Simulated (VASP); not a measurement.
# AgAs (Fm-3m) in VASP: notebook

AgAs is run at these levels: r2SCAN+U, r2SCAN; tasks: relaxation of cell and atoms.

Program: VASP 6.6.1. These are calculated values, not measurements. Logs are shortened: lines on timing, memory, paths and dates and some standing lists are left out, and cuts for length are marked.

## 1. The cell of the first run

The structure is cubic, space group Fm-3m (No. 225). Conventional cell: a = 5.665 Å, b = 5.665 Å, c = 5.665 Å, α = 90.00°, β = 90.00°, γ = 90.00°. Within 3.7 Å of Ag (site symmetry m-3m) lie 6 As at 2.83 Å. Within 3.7 Å of As (site symmetry m-3m) lie 6 Ag at 2.83 Å.

## 2. Relaxation of cell and atoms, r2SCAN+U

Contents of POSCAR:

```
AgAs
1.0
    0.0000000000      2.8323730000      2.8323730000
    2.8323730000      0.0000000000      2.8323730000
    2.8323730000      2.8323730000      0.0000000000
Ag As
1 1
Direct
    0.5000000000      0.5000000000      0.5000000000
    0.0000000000      0.0000000000      0.0000000000
```

Contents of INCAR.step1:

```
SYSTEM = AgAs
ALGO = Normal ; EDIFF = 1E-5
EDIFFG = -0.005 ; ENCUT = 550
GGA = PE ; GGA_COMPAT = .FALSE.
IBRION = 2 ; ISIF = 3
ISMEAR = 1 ; LASPH = .TRUE.
LCHARG = .FALSE. ; LDAU = .TRUE.
LDAUJ = 0 0 ; LDAUL = 2 -1
LDAUTYPE = 2 ; LDAUU = 5 0
LMAXMIX = 4 ; LREAL = .FALSE.
LWAVE = .TRUE. ; NELM = 200
NELMIN = 4 ; NSW = 100
PREC = Accurate ; SIGMA = 0.0612
```

Contents of INCAR.step2:

```
SYSTEM = AgAs
ALGO = Normal ; EDIFF = 1E-7
EDIFFG = -0.01 ; ENCUT = 550
GGA_COMPAT = .FALSE. ; IBRION = 2
ISIF = 3 ; ISMEAR = 1
ISTART = 1 ; LASPH = .TRUE.
LCHARG = .FALSE. ; LDAU = .TRUE.
LDAUJ = 0 0 ; LDAUL = 2 -1
LDAUPRINT = 1 ; LDAUTYPE = 2
LDAUU = 5 0 ; LMAXMIX = 4
LMIXTAU = .TRUE. ; LREAL = .FALSE.
LWAVE = .FALSE. ; METAGGA = R2SCAN
NELM = 200 ; NELMIN = 4
NSW = 60 ; PREC = Accurate
SIGMA = 0.0612
```

Contents of KPOINTS:

```
k-points
0
G
  6 6 6
  0 0 0
```

Potentials or basis: VASP PAW PBE potentials, release 64 (Ag, As).

The run is started by

```
$ cat potpaw_PBE.64/Ag/POTCAR potpaw_PBE.64/As/POTCAR > POTCAR
$ cp INCAR.step1 INCAR
$ mpirun -np 1 vasp_std > vasp.out
$ cp INCAR.step2 INCAR
$ mpirun -np 1 vasp_std > vasp.out
```

OUTCAR:

```text
SYSTEM = AgAs
   EDIFF = 1E-7
   EDIFFG = -0.01
   ENCUT = 550
   IBRION = 2
   ISIF = 3
   ISMEAR = 1
   ISTART = 1
   LASPH = .TRUE.
   LREAL = .FALSE.
   METAGGA = R2SCAN
   NELM = 200
   NELMIN = 4
   NSW = 60
   PREC = Accurate

 ion  position               nearest neighbor table
   1  0.500  0.500  0.500-   2 2.83   2 2.83   2 2.83   2 2.83   2 2.83   2 2.83
   2  0.000  0.000  0.000-   1 2.83   1 2.83   1 2.83   1 2.83   1 2.83   1 2.83

  LATTYP: Found a face centered cubic cell.
 ALAT       =     5.6647460000

  Lattice vectors:

 A1 = (   0.0000000000,   2.8323730000,   2.8323730000)
 A2 = (   2.8323730000,   0.0000000000,   2.8323730000)
 A3 = (   2.8323730000,   2.8323730000,   0.0000000000)

Analysis of symmetry for initial positions (statically):
=====================================================================
 Subroutine PRICEL returns:
 Original cell was already a primitive cell.

 Routine SETGRP: Setting up the symmetry group for a
 face centered cubic supercell.

 Subroutine GETGRP returns: Found 48 space group operations
 (whereof 48 operations were pure point group operations)
 out of a pool of 48 trial point group operations.

The static configuration has the point symmetry O_h .

Analysis of symmetry for dynamics (positions and initial velocities):
=====================================================================
 Subroutine PRICEL returns:
 Original cell was already a primitive cell.

 Routine SETGRP: Setting up the symmetry group for a
 face centered cubic supercell.

 Subroutine GETGRP returns: Found 48 space group operations
 (whereof 48 operations were pure point group operations)
 out of a pool of 48 trial point group operations.

The dynamic configuration has the point symmetry O_h .

 Subroutine INISYM returns: Found 48 space group operations
 (whereof 48 operations are pure point group operations),
 and found     1 'primitive' translations

----------------------------------------------------------------------------------------

                                     Primitive cell

  volume of cell :      45.4445

  direct lattice vectors                    reciprocal lattice vectors
     0.000000000  2.832373000  2.832373000    -0.176530422  0.176530422  0.176530422
     2.832373000  0.000000000  2.832373000     0.176530422 -0.176530422  0.176530422
     2.832373000  2.832373000  0.000000000     0.176530422  0.176530422 -0.176530422

  length of vectors
     4.005580310  4.005580310  4.005580310     0.305759659  0.305759659  0.305759659

  position of ions in fractional coordinates (direct lattice)
     0.500000000  0.500000000  0.500000000
     0.000000000  0.000000000  0.000000000

  ion indices of the primitive-cell ions
   primitive index   ion index
                 1           1
                 2           2

----------------------------------------------------------------------------------------

 KPOINTS: k-points

Automatic generation of k-mesh.
 Grid dimensions read from file:
 generate k-points for:    6    6    6

 Generating k-lattice:

  Cartesian coordinates                     Fractional coordinates (reciprocal lattice)
    -0.029421737  0.029421737  0.029421737     0.166666667  0.000000000  0.000000000
     0.029421737 -0.029421737  0.029421737     0.000000000  0.166666667  0.000000000
     0.029421737  0.029421737 -0.029421737     0.000000000  0.000000000  0.166666667

  Length of vectors
     0.050959943  0.050959943  0.050959943

  Shift w.r.t. Gamma in fractional coordinates (k-lattice)
     0.000000000  0.000000000  0.000000000

 Subroutine IBZKPT returns following result:
 ===========================================

 Found     16 irreducible k-points:

 Following reciprocal coordinates:
            Coordinates               Weight
  0.000000  0.000000  0.000000      1.000000
  0.166667  0.000000  0.000000      8.000000
  0.333333  0.000000  0.000000      8.000000
  0.500000  0.000000  0.000000      4.000000
  0.166667  0.166667  0.000000      6.000000
  0.333333  0.166667  0.000000     24.000000
[... 8 lines left out ...]
 -0.333333  0.333333  0.166667     24.000000
 -0.333333  0.500000  0.166667     12.000000
   k-points           NKPTS =     16   k-points in BZ     NKDIM =     16   number of bands    NBANDS=     12
   number of dos      NEDOS =    301   number of ions     NIONS =      2
   total plane-waves  NPLWV =  32768
   dimension x,y,z NGX =    32 NGY =   32 NGZ =   32
   dimension x,y,z NGXF=    64 NGYF=   64 NGZF=   64
   ions per type =               1   1
   NGX,Y,Z   is equivalent  to a cutoff of  13.28, 13.28, 13.28 a.u.
   NGXF,Y,Z  is equivalent  to a cutoff of  26.56, 26.56, 26.56 a.u.
 SYSTEM =  AgAs
   PREC   = accura    normal or accurate (medium, high low for compatibility)
   ISTART =      1    job   : 0-new  1-cont  2-samecut
   ICHARG =      0    charge: 1-file 2-atom 10-const
   ISPIN  =      1    spin polarized calculation?
   LNONCOLLINEAR =      F non collinear calculations
   LSORBIT =      F    spin-orbit coupling
   LASPH  =      T    aspherical Exc in radial PAW
   ENCUT  =  550.0 eV  40.42 Ry    6.36 a.u.   7.66  7.66  7.66*2*pi/ulx,y,z
   NELM   =    200;   NELMIN=  4; NELMDL=  0     # of ELM steps
   EDIFF  = 0.1E-06   stopping-criterion for ELM
   LREAL  =      F    real-space projection
   EDIFFG = -.1E-01   stopping-criterion for IOM
   NSW    =     60    number of steps for IOM
   IBRION =      2    ionic relax: 0-MD 1-quasi-New 2-CG
   NFREE  =      1    steps in history (QN), initial steepest desc. (CG)
   ISIF   =      3    stress and relaxation
   ISYM   =      2    0-nonsym 1-usesym 2-fastsym
   POTIM  = 0.5000    time-step for ionic-motion
   TEBEG  =    0.0;   TEEND  =   0.0 temperature during run
   PSTRESS=    0.0 pullay stress
   NELECT =      16.0000    total number of electrons
   NUPDOWN=      -1.0000    fix difference up-down
   EMIN   =  10.00;   EMAX   =-10.00  energy-range for DOS
   EFERMI =   0.00;   METHOD = LEGACY
   ISMEAR =     1;   SIGMA  =   0.06  broadening in eV -4-tet -1-fermi 0-gaus
   EFERMI_NEDOS =   21; number of points for ismear=-14 and -15
   IALGO  =     38    algorithm
   IMIX   =      4    mixing-type and parameters
     AMIX     =   0.40;   BMIX     =  1.00
     AMIX_MAG =   1.60;   BMIX_MAG =  1.00
  volume/ion in A,a.u.               =      22.72       153.34
  Fermi-wavevector in a.u.,A,eV,Ry     =   1.155991  2.184506 18.181666  1.336315
  Thomas-Fermi vector in A             =   2.292615
   LORBIT       =      0    0 simple, 1 ext, 2 COOP (PROOUT), +10 PAW based schemes
 LDA+U is selected, type is set to LDAUTYPE =  2
   angular momentum for each species LDAUL =     2   -1
   U (eV)           for each species LDAUU =   5.0  0.0
   J (eV)           for each species LDAUJ =   0.0  0.0
   METAGGA = R2SCAN    functional components
   LHFCALC =     F    Hartree Fock is set to
   AEXX    =    0.0000 exact exchange contribution
   IVDW    =     0    specifies the selected vdW correction
   LEPSILON=     F    determine dielectric tensor
   LRPA    =     F    only Hartree local field effects (RPA)
 conjugate gradient relaxation of ions
 non-spin polarized calculation
 Methfessel and Paxton  Order N= 1 SIGMA  =   0.06
  energy-cutoff  :      550.00
  volume of cell :       45.44
 maximum number of plane-waves:      1363
 NGX is ok and might be reduce to    32

--------------------------------------- Ionic step        1  -------------------------------------------

 number of electron      16.0000002 magnetization

 Free energy of the ion-electron system (eV)
  ---------------------------------------------------
  ext. energy  EPLUGINS =         0.00000000
  ---------------------------------------------------
  free energy    TOTEN  =       -33.55507605 eV

  energy without entropy =      -33.55411957  energy(sigma->0) =      -33.55475722

 E-fermi :   4.3940     XC(G=0): -10.6429

 val. band max:        3.9671167916   @ k =  -0.1667   0.1667   0.0000
 cond. band min:       4.4204356280   @ k =   0.5000   0.1667   0.0000
 fundamental gap:      0.4533188364
 Fermi energy:         4.3939531820

 k-point     1 :       0.0000    0.0000    0.0000
  band No.  band energies     occupation
      1      -7.6075      2.00000
      2      -1.5014      2.00000
      3      -1.5014      2.00000
      4      -1.5014      2.00000
      5      -1.4071      2.00000
      6      -1.4071      2.00000
      7       4.8438     -0.00000
      8       4.8438     -0.00000
      9       4.8438     -0.00000
     10       7.5329      0.00000
     11      13.9915      0.00000
     12      13.9915      0.00000
[... 288 lines left out ...]
  FREE ENERGIE OF THE ION-ELECTRON SYSTEM (eV)
  ---------------------------------------------------
  free  energy   TOTEN  =       -33.7325117200 eV

  energy  without entropy=      -33.7311038860  energy(sigma->0) =      -33.73204244

atom =   1  type =  1  l = 2

 onsite density matrix

spin component  1

  0.9525  0.0000 -0.0000 -0.0000 -0.0000
  0.0000  0.9525 -0.0000 -0.0000 -0.0000
 -0.0000 -0.0000  0.9189 -0.0000  0.0000
 -0.0000 -0.0000 -0.0000  0.9525 -0.0000
 -0.0000 -0.0000  0.0000 -0.0000  0.9189

spin component  2

  0.9525  0.0000 -0.0000 -0.0000 -0.0000
  0.0000  0.9525 -0.0000 -0.0000 -0.0000
 -0.0000 -0.0000  0.9189 -0.0000  0.0000
 -0.0000 -0.0000 -0.0000  0.9525 -0.0000
 -0.0000 -0.0000  0.0000 -0.0000  0.9189

 occupancies and eigenvectors

  o =  0.9189  v =  0.0000 -0.0000  0.0118  0.0000  0.9999  0.0000  0.0000  0.0000  0.0000  0.0000      0.0000  0.0000  0.0000  0.0000  0.0000  0.0000  0.0000  0.0000  0.0000  0.0000
  o =  0.9189  v =  0.0000  0.0000  0.0000  0.0000  0.0000  0.0000 -0.0000  0.0118  0.0000  0.9999      0.0000  0.0000  0.0000  0.0000  0.0000  0.0000  0.0000  0.0000  0.0000  0.0000
  o =  0.9189  v =  0.0000  0.0000 -0.9999 -0.0000  0.0118  0.0000  0.0000  0.0000  0.0000  0.0000      0.0000  0.0000  0.0000  0.0000  0.0000  0.0000  0.0000  0.0000  0.0000  0.0000
  o =  0.9189  v =  0.0000  0.0000  0.0000  0.0000  0.0000  0.0000  0.0000 -0.9999 -0.0000  0.0118      0.0000  0.0000  0.0000  0.0000  0.0000  0.0000  0.0000  0.0000  0.0000  0.0000
  o =  0.9525  v =  0.0000  0.9462  0.0000  0.3235 -0.0000  0.0000  0.0000  0.0000  0.0000  0.0000      0.0000  0.0000  0.0000  0.0000  0.0000  0.0000  0.0000  0.0000  0.0000  0.0000
  o =  0.9525  v =  0.0000  0.0000  0.0000  0.0000  0.0000  0.0000  0.9462  0.0000  0.3235 -0.0000      0.0000  0.0000  0.0000  0.0000  0.0000  0.0000  0.0000  0.0000  0.0000  0.0000
  o =  0.9525  v =  0.0000  0.0000  0.0000  0.0000  0.0000  0.0000 -0.3235 -0.0000  0.9462 -0.0000      0.0000  0.0000  0.0000  0.0000  0.0000  0.0000  0.0000  0.0000  0.0000  0.0000
  o =  0.9525  v =  0.0000 -0.3235 -0.0000  0.9462 -0.0000  0.0000  0.0000  0.0000  0.0000  0.0000      0.0000  0.0000  0.0000  0.0000  0.0000  0.0000  0.0000  0.0000  0.0000  0.0000
  o =  0.9525  v =  1.0000  0.0000  0.0000  0.0000  0.0000  0.0000  0.0000  0.0000  0.0000  0.0000      0.0000  0.0000  0.0000  0.0000  0.0000  0.0000  0.0000  0.0000  0.0000  0.0000
  o =  0.9525  v =  0.0000  0.0000  0.0000  0.0000  0.0000  1.0000  0.0000  0.0000  0.0000  0.0000      0.0000  0.0000  0.0000  0.0000  0.0000  0.0000  0.0000  0.0000  0.0000  0.0000

--------------------------------------- Ionic step        3  -------------------------------------------

 number of electron      16.0000002 magnetization

 Free energy of the ion-electron system (eV)
  ---------------------------------------------------
  ext. energy  EPLUGINS =         0.00000000
  ---------------------------------------------------
  free energy    TOTEN  =       -33.73885950 eV

  energy without entropy =      -33.73771753  energy(sigma->0) =      -33.73847884

 E-fermi :   6.0625     XC(G=0): -11.4366

 val. band max:        5.5267114895   @ k =  -0.1667   0.1667   0.0000
 cond. band min:       6.0804710900   @ k =   0.3333   0.1667   0.0000
 fundamental gap:      0.5537596005
 Fermi energy:         6.0624658304

 k-point     1 :       0.0000    0.0000    0.0000
  band No.  band energies     occupation
      1      -6.8711      2.00000
      2      -0.4719      2.00000
      3      -0.4719      2.00000
      4      -0.4719      2.00000
      5      -0.3645      2.00000
      6      -0.3645      2.00000
      7       6.5658     -0.00000
      8       6.5658     -0.00000
      9       6.5658     -0.00000
     10      10.3195      0.00000
     11      16.0094      0.00000
     12      16.0094      0.00000
[... 252 lines left out ...]
  FREE ENERGIE OF THE ION-ELECTRON SYSTEM (eV)
  ---------------------------------------------------
  free  energy   TOTEN  =       -33.7388594989 eV

  energy  without entropy=      -33.7377175284  energy(sigma->0) =      -33.73847884

 reached required accuracy - stopping structural energy minimisation
```

It took 2.7 min on 1 thread of Intel Xeon (Emerald Rapids), shared host; peak memory 0.2 GiB.

What came out:

- Free energy: -33.7389 eV
- Relaxed volume: 19.62 Å³/atom
- Relaxed cell: a = 3.814 Å, b = 3.814 Å, c = 3.814 Å, α = 60.00°, β = 60.00°, γ = 60.00°
- Space group after relaxing (to 0.1 Å): Fm-3m (No. 225)
- Energy gained by relaxing: 91.9 meV/atom
- Ionic steps: 3
- Pressure after relaxing: 0.0 GPa
- Band gap on the k mesh: zero (bands 8 and 9 overlap by 4.00 eV)

Step by step:
```
step  energy change (eV)  largest force (eV/Å)  pressure (GPa)  volume (Å³)
   1              0.0000                0.0000           -8.11        45.44
   2             -0.1774                0.0000            2.18        38.29
   3             -0.1838                0.0000            0.03        39.24
```

Final structure:
```yaml
crystal:
  lattice:
    - [0.00000, 2.69717, 2.69717]
    - [2.69717, 0.00000, 2.69717]
    - [2.69717, 2.69717, 0.00000]
  atoms:
    - { symbol: Ag, position: [0.50000, 0.50000, 0.50000] }
    - { symbol: As, position: [0.00000, 0.00000, 0.00000] }
```

Levels at points of the mesh, in eV from the Fermi level:
```tsv
k point	band 4	band 5	band 6	band 7	band 8	band 9	band 10	band 11	band 12
(0.00, 0.00, 0.00)	-6.53	-6.43	-6.43	0.50	0.50	0.50	4.26	9.95	9.95
(0.50, 0.00, 0.00)	-7.11	-6.15	-6.15	-4.29	1.92	1.92	4.56	6.76	6.76
(0.50, 0.50, 0.00)	-6.04	-6.04	-4.62	-4.53	-1.64	-1.64	1.76	6.33	13.72
```

Eigenvalues of the final occupation matrices:
```
    site  spin  trace               eigenvalues
site 1 d     1   4.70  0.92 0.92 0.95 0.95 0.95
site 1 d     2   4.70  0.92 0.92 0.95 0.95 0.95
```

Caveat: the PAW data sets were made with another functional, which shifts forces and pressure a little; U without spin polarisation on a metal has little footing; the U is typed as a test and isn't derived for this compound.

(Continued in part 2 of 2.)

The gap in the log of VASP goes by the Fermi energy; the results here count the filled bands.